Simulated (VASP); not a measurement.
Wanted: the native input for a VASP 6.6.1 run.

- Task: single point
- Functional: PBE
- Potentials or basis: VASP PAW PBE potentials, release 64 (Ba_sv, Ti_sv, O_h)
- Cutoff: 1340 eV
- k mesh: 6 × 6 × 6
- Occupations: gaussian, width 0.01 eV
- Spin: no spin polarisation
- Dipole correction: no
- Further INCAR settings: ALGO = Normal; EDIFF = 1e-06; NBANDS = 28

The structure of BaTiO3 lies in POSCAR:

```
BaTiO3
1.0
    4.1037456279      0.0000000000      0.0000000000
    0.0000000000      4.1037456279      0.0000000000
    0.0000000000      0.0000000000      4.1037456279
Ba Ti O
1 1 3
Direct
    0.5000000000      0.5000000000      0.5000000000
    0.0000000000      0.0000000000      0.0000000000
    0.5000000000      0.0000000000      0.0000000000
    0.0000000000      0.5000000000      0.0000000000
    0.0000000000      0.0000000000      0.5000000000
```

One way to write it, as run:

INCAR

```
SYSTEM = BaTiO3
  PREC = Accurate
  ENCUT = 1340
  EDIFF = 1E-6
  ISMEAR = 0
  SIGMA = 0.01
  LREAL = .FALSE.
  LASPH = .TRUE.
  NELM = 120
  ALGO = Normal
  ISIF = 2
  LWAVE = .FALSE.
  LCHARG = .FALSE.
  GGA = PE
  NBANDS = 28
  GGA_COMPAT = .FALSE.
```

KPOINTS

```
Automatic mesh
0
G
  6 6 6
  0 0 0
```

Potentials or basis: VASP PAW PBE potentials, release 64 (Ba_sv, Ti_sv, O_h).

The run is started by

```bash
$ cat potpaw_PBE.64/Ba_sv/POTCAR potpaw_PBE.64/Ti_sv/POTCAR potpaw_PBE.64/O_h/POTCAR > POTCAR
$ mpirun -np 1 vasp_std > vasp.out
```

Results of the run:

* Pressure: -7.6 GPa
* Band gap on the k mesh: 1.60 eV (least direct gap 1.80 eV)

Caveat: the cell stands under tension; spin-orbit coupling is left out, which moves the levels of the heavy elements.

It took 3.7 min on 1 thread of Intel(R) Xeon(R) 6975P-C (Granite Rapids), on a shared host, peak memory 0.44 GiB.
